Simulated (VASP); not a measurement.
A run of VASP 6.6.1:

The input POSCAR:

```
C
1.0
    0.0000000000      1.7801241423      1.7979253837
    1.7801241423      0.0000000000      1.7979253837
    1.7801241423      1.7801241423      0.0000000000
C
2
Direct
    0.0000000000      0.0000000000      0.0000000000
    0.2500000000      0.2500000000      0.2500000000
```

File INCAR.step1:

```
ALGO = Normal
EDIFF = 1E-5
ENCUT = 520
GGA = PE
ISIF = 2
ISMEAR = 0
LASPH = True
LREAL = False
LWAVE = True
NBANDS = 11
NELM = 100
PREC = Accurate
SIGMA = 0.01
```

The input INCAR.step2:

```
ALGO = Normal
EDIFF = 1E-6
ENCUT = 520
GGA = PE
HFSCREEN = 0.2079
ISIF = 2
ISMEAR = 0
ISTART = 1
LASPH = True
LCHARG = True
LELF = True
LHFCALC = True
LREAL = False
LVHAR = True
LWAVE = False
NBANDS = 11
NELM = 100
PREC = Accurate
PRECFOCK = Normal
SIGMA = 0.01
```

The input KPOINTS:

```
k-points
0
Gamma
  8 8 8
```

Potentials or basis: VASP PAW PBE potentials, release 64 (C).

Launch:

```sh
$ cat potpaw_PBE.64/C/POTCAR > POTCAR
$ cp INCAR.step1 INCAR
$ mpirun -np 1 vasp_std > vasp.out
$ cp INCAR.step2 INCAR
$ mpirun -np 1 vasp_std > vasp.out
```

Hardware: 1 thread of Intel(R) Xeon(R) Platinum 8259CL CPU @ 2.50GHz (Skylake/Cascade Lake), with other jobs on the host.

Estimate the wall time of this run.

Run time: 21 min on 1 thread of Intel(R) Xeon(R) Platinum 8259CL CPU @ 2.50GHz (Skylake/Cascade Lake) (shared host), peak memory 0.22 GiB. Counts: k points 59.
